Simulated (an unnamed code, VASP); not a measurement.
# One calculation of La3N2, two programs

```
CELL_PARAMETERS angstrom
-6.14701 -0.00536 -0.00539
3.06852 -5.63696 0.00389
0.00598 -0.00161 7.50925
ATOMIC_POSITIONS crystal
La 0.35195 0.70521 0.25012
La 0.35336 0.70526 0.75011
La 0.64721 0.29478 0.24994
La 0.64746 0.29477 0.74990
La 0.00022 0.00037 0.99989
La 0.99984 0.99960 0.50001
N 0.61162 0.99997 0.00031
N 0.61162 0.99982 0.49989
N 0.38837 0.00019 0.99988
N 0.38836 0.00004 0.49995
```

Change from the starting cell: cell x2, atoms moved at random (sigma 0.15 Å) and cell strained at random (1.5 %), then relaxed without symmetry.

Alike in both runs: functional PBE; k mesh 4 × 4 × 4; occupations gaussian, width 0.2 eV; no spin polarisation.

The unnamed code relaxed the structure, and its values are those at the end. VASP's run is a single point on that final structure, the one shown.

```csv
,VASP,unnamed code
version,VASP 6.6.1,unnamed code
potentials or method,"VASP PAW PBE potentials, release 64 (La, N)","scalar-relativistic, plane waves, PAW"
plane-wave cutoff (eV),520,420
valence electrons in the cell,86,86
```

```tsv
	VASP	unnamed code	unnamed code less VASP
gap on the k mesh at the Fermi level (eV)	none	none	-
pressure (GPa)	0.0	0.1	+0.04
rms of the force components (eV/Å)	0.052	0.003	-0.0488
```

A gap of «none» marks a metal or a gap that the smearing closes.

Spin-orbit coupling is off throughout.

Run times:

- unnamed code: 171 s of wall time on 1 thread of an Intel Xeon 6975P-C (Granite Rapids), started by `dft run input.yaml --threads 1 --pin off --max-ram 2560MiB --backend cpu --events-out ev --progress --plain --runs-dir out`.

Each run was timed once on a shared host, so it is rough. The unnamed code's time covers its whole relaxation, of 6 steps. The unnamed code was a development build.
